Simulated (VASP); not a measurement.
# Te2Mo in VASP: single point with LDA

Aim: the single point of Te2Mo with LDA.

All numbers are computed with VASP 6.6.1; they aren't measurements. Logs are shortened: lines on timing, memory, paths and dates and some standing lists are left out, and cuts for length are marked.

**1. The cell of the first run**

The cell holds a slab with vacuum, 3 atoms: a = 3.546 Å, b = 3.546 Å, c = 19.423 Å, α = 90.00°, β = 90.00°, γ = 120.00°.

**2. Single point, LDA (70.51 Å³/atom)**

File INCAR:

```
SYSTEM = Te2Mo
PREC = Accurate ; ENCUT = 500
EDIFF = 1E-6 ; ISMEAR = 0
SIGMA = 0.05 ; LREAL = .FALSE.
LASPH = .TRUE. ; NELM = 120
ALGO = Normal ; ISIF = 2
LWAVE = .FALSE. ; LCHARG = .FALSE.
NBANDS = 20 ; GGA_COMPAT = .FALSE.
```

File KPOINTS:

```
Automatic mesh
0
G
  12 12 2
  0 0 0
```

File POSCAR:

```
Te2Mo
1.0
    3.5461475864      0.0000000000      0.0000000000
   -1.7730737932      3.0710538954      0.0000000000
    0.0000000000      0.0000000000     19.4229595604
Te Mo
2 1
Direct
    0.3333333333      0.6666666667      0.8975436080
    0.3333333333      0.6666666667      0.1024563920
    0.0000000000      0.0000000000      0.0000000000
```

Potentials or basis: VASP PAW LDA potentials, release 64 (Te, Mo_sv).

The run is started by

```sh
cat potpaw_LDA.64/Te/POTCAR potpaw_LDA.64/Mo_sv/POTCAR > POTCAR
mpirun -np 1 vasp_std > vasp.out
```

OUTCAR:

```text
SYSTEM = Te2Mo
   PREC = Accurate
   ENCUT = 500
   EDIFF = 1E-6
   ISMEAR = 0
   LREAL = .FALSE.
   LASPH = .TRUE.
   NELM = 120
   ISIF = 2

 ion  position               nearest neighbor table
   1  0.333  0.667  0.898-   3 2.86   3 2.86   3 2.86
   2  0.333  0.667  0.102-   3 2.86   3 2.86   3 2.86
   3  0.000  0.000  0.000-   1 2.86   2 2.86   1 2.86   2 2.86   1 2.86   2 2.86

  LATTYP: Found a hexagonal cell.
 ALAT       =     3.5461475864
 C/A-ratio  =     5.4772000000

  Lattice vectors:

 A1 = (   3.5461475864,   0.0000000000,   0.0000000000)
 A2 = (  -1.7730737932,   3.0710538954,   0.0000000000)
 A3 = (   0.0000000000,   0.0000000000,  19.4229595604)

Analysis of symmetry for initial positions (statically):
=====================================================================
 Subroutine PRICEL returns:
 Original cell was already a primitive cell.

 Routine SETGRP: Setting up the symmetry group for a
 hexagonal supercell.

 Subroutine GETGRP returns: Found 12 space group operations
 (whereof 12 operations were pure point group operations)
 out of a pool of 24 trial point group operations.

The static configuration has the point symmetry D_3h.

Analysis of symmetry for dynamics (positions and initial velocities):
=====================================================================
 Subroutine PRICEL returns:
 Original cell was already a primitive cell.

 Routine SETGRP: Setting up the symmetry group for a
 hexagonal supercell.

 Subroutine GETGRP returns: Found 12 space group operations
 (whereof 12 operations were pure point group operations)
 out of a pool of 24 trial point group operations.

The dynamic configuration has the point symmetry D_3h.

 Subroutine INISYM returns: Found 12 space group operations
 (whereof 12 operations are pure point group operations),
 and found     1 'primitive' translations

----------------------------------------------------------------------------------------

                                     Primitive cell

  volume of cell :     211.5240

  direct lattice vectors                    reciprocal lattice vectors
     3.546147586  0.000000000  0.000000000     0.281996159  0.162810559  0.000000000
[... 83 lines left out ...]
   LNONCOLLINEAR =      F non collinear calculations
   LSORBIT =      F    spin-orbit coupling
   LASPH  =      T    aspherical Exc in radial PAW
   ENCUT  =  500.0 eV  36.75 Ry    6.06 a.u.   6.47  6.47 35.41*2*pi/ulx,y,z
   NELM   =    120;   NELMIN=  2; NELMDL= -5     # of ELM steps
   EDIFF  = 0.1E-05   stopping-criterion for ELM
   LREAL  =      F    real-space projection
   EDIFFG = 0.1E-04   stopping-criterion for IOM
   NSW    =      0    number of steps for IOM
   IBRION =     -1    ionic relax: 0-MD 1-quasi-New 2-CG
   NFREE  =      0    steps in history (QN), initial steepest desc. (CG)
   ISIF   =      2    stress and relaxation
   ISYM   =      2    0-nonsym 1-usesym 2-fastsym
   POTIM  = 0.5000    time-step for ionic-motion
   TEBEG  =    0.0;   TEEND  =   0.0 temperature during run
   PSTRESS=    0.0 pullay stress
   NELECT =      26.0000    total number of electrons
   NUPDOWN=      -1.0000    fix difference up-down
   EMIN   =  10.00;   EMAX   =-10.00  energy-range for DOS
   EFERMI =   0.00;   METHOD = LEGACY
   ISMEAR =     0;   SIGMA  =   0.05  broadening in eV -4-tet -1-fermi 0-gaus
   EFERMI_NEDOS =   21; number of points for ismear=-14 and -15
   IALGO  =     38    algorithm
   IMIX   =      4    mixing-type and parameters
     AMIX     =   0.40;   BMIX     =  1.00
     AMIX_MAG =   1.60;   BMIX_MAG =  1.00
  volume/ion in A,a.u.               =      70.51       475.81
  Fermi-wavevector in a.u.,A,eV,Ry     =   0.813978  1.538196  9.014681  0.662560
  Thomas-Fermi vector in A             =   1.923802
   LORBIT       =      0    0 simple, 1 ext, 2 COOP (PROOUT), +10 PAW based schemes
   GGA     = CA    functional components
   LHFCALC =     F    Hartree Fock is set to
   AEXX    =    0.0000 exact exchange contribution
   IVDW    =     0    specifies the selected vdW correction
   LEPSILON=     F    determine dielectric tensor
   LRPA    =     F    only Hartree local field effects (RPA)
 non-spin polarized calculation
 Gauss-broadening in eV      SIGMA  =   0.05
  energy-cutoff  :      500.00
  volume of cell :      211.52
 maximum number of plane-waves:      5424
 NGX is ok and might be reduce to    28

 number of electron      25.9999997 magnetization

 Free energy of the ion-electron system (eV)
  ---------------------------------------------------
  ext. energy  EPLUGINS =         0.00000000
  ---------------------------------------------------
  free energy    TOTEN  =       -19.85515406 eV

  energy without entropy =      -19.85515406  energy(sigma->0) =      -19.85515406

 E-fermi :  -0.0384     XC(G=0):  -4.5101

 val. band max:       -0.3435958516   @ k =   0.3333   0.3333   0.0000
 cond. band min:       0.4903353149   @ k =   0.1667   0.1667   0.5000
 fundamental gap:      0.8339311665
 Fermi energy:        -0.0384401417

 k-point     1 :       0.0000    0.0000    0.0000
  band No.  band energies     occupation
      1     -60.8691      2.00000
      2     -35.1928      2.00000
      3     -35.0176      2.00000
      4     -35.0176      2.00000
      5     -12.6823      2.00000
      6     -12.1100      2.00000
[... 541 lines left out ...]
     19       5.1281      0.00000
     20       5.5476      0.00000

 [... further k-points ...]

------------------------ aborting loop because EDIFF is reached ----------------------------------------

  FORCE on cell =-STRESS in cart. coord.  units (eV):
  Direction    XX          YY          ZZ          XY          YZ          ZX
  --------------------------------------------------------------------------------------
  -------------------------------------------------------------------------------------
  Total       -4.6416404     -4.6416404     -9.4048651      0.0000000      0.0000000      0.0000000
  in kB      -35.1578592    -35.1578592    -71.2366521      0.0000000      0.0000000      0.0000000
  external PRESSURE =     -47.1841235 kB  Pullay stress =       0.0000000 kB

 VOLUME and BASIS-vectors are now :
 -----------------------------------------------------------------------------
  energy-cutoff  :      500.00
  volume of cell :      211.52
      direct lattice vectors                 reciprocal lattice vectors
     3.546147586  0.000000000  0.000000000     0.281996159  0.162810559  0.000000000
    -1.773073793  3.071053895  0.000000000     0.000000000  0.325621117  0.000000000
     0.000000000  0.000000000 19.422959560     0.000000000  0.000000000  0.051485460

 POSITION                                       TOTAL-FORCE (eV/Angst)
 -----------------------------------------------------------------------------------
     -0.00000      2.04737     17.43295         0.000000     -0.000000      2.359880
     -0.00000      2.04737      1.99001         0.000000      0.000000     -2.359880
      0.00000      0.00000      0.00000        -0.000000      0.000000     -0.000000
 -----------------------------------------------------------------------------------
    total drift:                                0.000000     -0.000000     -0.000000

  FREE ENERGIE OF THE ION-ELECTRON SYSTEM (eV)
  ---------------------------------------------------
  free  energy   TOTEN  =       -19.8551540635 eV

  energy  without entropy=      -19.8551540635  energy(sigma->0) =      -19.85515406
```

Run time: 4 min. Hardware: 1 thread of Intel Xeon 8481C, shared host; peak memory 0.35 GiB.

Results:

| Item | Value |
| --- | --- |
| Free energy | -19.8552 eV |
| Largest force | 2.360 eV/Å |
| Band gap on the k mesh | 0.83 eV (least direct gap 1.19 eV) |

Forces on the atoms (eV/Å):
```
Te   0.000  0.000  2.360
Te   0.000  0.000 -2.360
Mo   0.000  0.000  0.000
```

Caveat: there is no dipole correction, which matters where the two faces differ; spin-orbit coupling is left out, which moves the levels of the heavy elements.
